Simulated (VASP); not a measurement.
Al, 1 atom in the cell. Symmetry: Immm, No. 71, orthorhombic system. The conventional cell has a = 3.068 Å, b = 3.213 Å, c = 3.357 Å, α = 90.00°, β = 90.00°, γ = 90.00°. Within 3.7 Å of Al (site symmetry mmm) lie 14 Al at 2.78 to 3.36 Å.  This cell differs from its parent crystal: strain +0.0450 x Voigt [1, -1, 0, 0, 0, 0].

- Program: VASP 6.6.1
- Task: single point
- Functional: PBEsol
- Potentials or basis: VASP PAW PBE potentials, release 64 (Al)
- Cutoff: 520 eV
- k mesh: 26 × 26 × 26
- Occupations: gaussian, width 0.15 eV
- Spin: no spin polarisation
- Dipole correction: no
- Further INCAR settings: ALGO = Fast; EDIFF = 1e-06; NBANDS = 8

Potentials or basis: VASP PAW PBE potentials, release 64 (Al).

Command:

```console
$ cat potpaw_PBE.64/Al/POTCAR > POTCAR
$ mpirun -np 1 vasp_std > vasp.out
```

Hardware: 1 thread of AMD EPYC 9755 128-Core Processor (shared host).

**Question.** How long does it take, and how much memory?

**Answer.** Run time: 4.1 min on 1 thread of AMD EPYC 9755 128-Core Processor, with other jobs on the host, peak memory 0.34 GiB. Counts: scf iterations 10, k points 2471.
